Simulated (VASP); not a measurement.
## TeO: single point with PBE

Crystal: TeO.

```
Te O
1.0
     3.54401    0.00000    0.00000
     0.00000    3.54401    0.00000
     0.00000    0.00000    6.85889
Te O
2 2
Direct
  0.00000 0.00000 0.00660
  0.50000 0.50000 0.40610
  0.50000 0.00000 0.53786
  0.00000 0.50000 0.53786
```

The cell was generated, and may not be a known phase.

* Program: VASP 6.6.1
* Task: single point
* Functional: PBE
* Potentials or basis: VASP PAW PBE potentials, release 64 (Te, O)
* Cutoff: 600 eV
* k mesh: 5 × 5 × 3
* Occupations: gaussian, width 0.2 eV
* Spin: no spin polarisation
* Dipole correction: no
* Further INCAR settings: ALGO = Normal; EDIFF = 1e-06; NBANDS = 20

```yaml
Pressure: 0.0 GPa
Largest_force: 0.042 eV/Å
Band_gap_on_the_k_mesh: zero (bands 12 and 13 overlap by 1.33 eV)
```

Forces on the atoms (eV/Å):
```
Te   0.000  0.000  0.023
Te   0.000  0.000  0.042
O    0.000  0.000 -0.032
O    0.000  0.000 -0.032
```

Stress tensor (GPa, compression positive):
```
-0.34  0.00  0.00
 0.00 -0.34  0.00
 0.00  0.00  0.65
```

Levels at points of the mesh, in eV from the Fermi level:
| k point | band 8 | band 9 | band 10 | band 11 | band 12 | band 13 | band 14 | band 15 | band 16 | band 17 |
| --- | --- | --- | --- | --- | --- | --- | --- | --- | --- | --- |
| (0.00, 0.00, 0.00) | -1.84 | -1.49 | -1.06 | -1.06 | 1.36 | 1.36 | 1.55 | 4.97 | 4.97 | 6.29 |

It took 46 s on 1 thread of Intel(R) Xeon(R) Processor (Emerald Rapids), with other jobs on the host, peak memory 0.21 GiB.

Caveat: spin-orbit coupling is left out, which moves the levels of the heavy elements; this functional lacks dispersion, which binds layers or chains, so the pressure and a relaxed spacing across them are unreliable.
